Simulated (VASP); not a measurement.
Crystal: HfSi2B2.

```
Hf Si B
1.0
     4.77443    0.00000    0.00000
    -2.38721    4.13477    0.00000
     0.00000    0.00000    3.92217
Hf Si B
1 2 2
Direct
  0.00000 0.00000 0.00000
  0.66667 0.33333 0.00000
  0.66667 0.33333 0.50000
  0.33333 0.66667 0.26879
  0.33333 0.66667 0.73121
```

The cell was generated, and may not be a known phase.

```yaml
Program: VASP 6.6.1
Task: relaxation of cell and atoms
Functional: PBE
Potentials_or_basis: VASP PAW PBE potentials, release 64 (Hf_pv, Si, B)
Cutoff: 600 eV
k_mesh: 6 × 6 × 4
Occupations: gaussian, width 0.1 eV
Spin: no spin polarisation
```

At the start: pressure -0.9 GPa; volume 15.49 Å³/atom.

**Question.** Where does the relaxation end?

**Answer.** Over 16 steps the energy falls by 264.7 meV/atom and the volume is 15.03 Å³/atom (-2.9 %); space group P-6m2 (No. 187, to 0.1 Å) before and after.

Step by step:
| step | energy change (eV) | largest force (eV/Å) | pressure (GPa) | volume (Å³) |
| --- | --- | --- | --- | --- |
| 1 | 0.0000 | 0.4080 | -0.87 | 77.43 |
| 2 | -0.7678 | 0.4728 | -4.95 | 75.86 |
| 3 | -0.7833 | 0.5237 | -4.64 | 75.62 |
| 4 | -0.7857 | 0.5476 | -4.52 | 75.53 |
| 5 | -0.8687 | 0.8323 | 1.48 | 70.75 |
| 6 | -0.8686 | 0.8348 | 1.55 | 70.70 |
| 7 | -0.9680 | 1.0887 | 3.28 | 69.89 |
| 8 | -1.0978 | 0.0197 | 8.79 | 68.20 |
| 9 | -1.0985 | 0.4132 | 7.55 | 68.52 |
| 10 | -1.1365 | 0.1661 | 7.40 | 68.93 |
| 11 | -1.1811 | 0.8976 | 7.39 | 70.06 |
| 12 | -1.2415 | 0.7301 | 5.47 | 71.35 |
| 13 | -1.3220 | 0.1855 | 0.08 | 75.30 |
| 14 | -1.3221 | 0.1644 | -0.11 | 75.45 |
| 15 | -1.3229 | 0.1028 | -0.09 | 75.35 |
| 16 | -1.3236 | 0.0025 | -0.06 | 75.16 |

Final structure:
```
Hf Si B
1.0
     4.32119    0.00000    0.00000
    -2.16060    3.74226    0.00000
     0.00000    0.00000    4.64794
Hf Si B
1 2 2
Direct
  0.00000 0.00000 0.00000
  0.66667 0.33333 0.00000
  0.66667 0.33333 0.50000
  0.33333 0.66667 0.32098
  0.33333 0.66667 0.67902
```

Caveat: the k points lie up to 0.34 Å⁻¹ apart in the final cell, too coarse for converged energies and pressures of a metal; a cell axis changed by over 15 % at a fixed basis, so the end point is rough.

The PBE cell relaxation behind this (5 atoms in its input) needed 9.6 min (wall time) on one MPI rank of Intel Xeon 8259CL. Launch command: `mpirun -np 1 vasp_std > vasp.out`. The host was shared with other jobs.
